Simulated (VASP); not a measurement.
The system is BiAs.

```
CELL_PARAMETERS angstrom
3.90605 0.00000 0.00000
-1.95302 3.38274 0.00000
0.00000 0.00000 4.34202
ATOMIC_POSITIONS crystal
Bi 0.33333 0.66667 0.06175
As 0.66667 0.33333 0.39084
```

The cell was generated, and may not be a known phase.

| Item | Value |
| --- | --- |
| Program | VASP 6.6.1 |
| Task | relaxation of cell and atoms |
| Functional | PBE |
| Potentials or basis | VASP PAW PBE potentials, release 64 (Bi_d, As) |
| Cutoff | 500 eV |
| k mesh | 6 × 6 × 5 |
| Occupations | gaussian, width 0.2 eV |
| Spin | no spin polarisation |

At the start: pressure 8.6 GPa; volume 28.69 Å³/atom.

Q: Where does the relaxation end?

A: Over 6 steps the energy falls by 106.3 meV/atom and the volume is 31.96 Å³/atom (+11.4 %); space group P3m1 (No. 156, to 0.1 Å) before and after.

The path:
```tsv
step	energy change (eV)	largest force (eV/Å)	pressure (GPa)	volume (Å³)
1	0.0000	1.5617	8.62	57.37
2	-0.0289	1.2421	-5.01	71.17
3	-0.2107	0.1408	0.01	63.87
4	-0.2108	0.1130	0.15	63.73
5	-0.2108	0.0865	0.28	63.60
6	-0.2127	0.0322	0.18	63.93
```

Final structure:
```yaml
crystal:
  lattice:
    - [4.06078, 0.00000, 0.00000]
    - [-2.03039, 3.51674, 0.00000]
    - [0.00000, 0.00000, 4.47635]
  atoms:
    - { symbol: Bi, position: [0.33333, 0.66667, 0.05398] }
    - { symbol: As, position: [0.66667, 0.33333, 0.39861] }
```

Caveat: this functional lacks dispersion, which binds layers or chains, so the pressure and a relaxed spacing across them are unreliable; the relaxation stopped at a loose force limit of 0.08 eV/Å, so its end isn't a converged minimum.

Cost: the PBE cell relaxation behind this (2 atoms in its input) took 2.2 min of wall time on one MPI rank of Intel Xeon 8481C. Launch command: `mpirun -np 1 vasp_std > vasp.out`. The host was shared, so the time is rough.
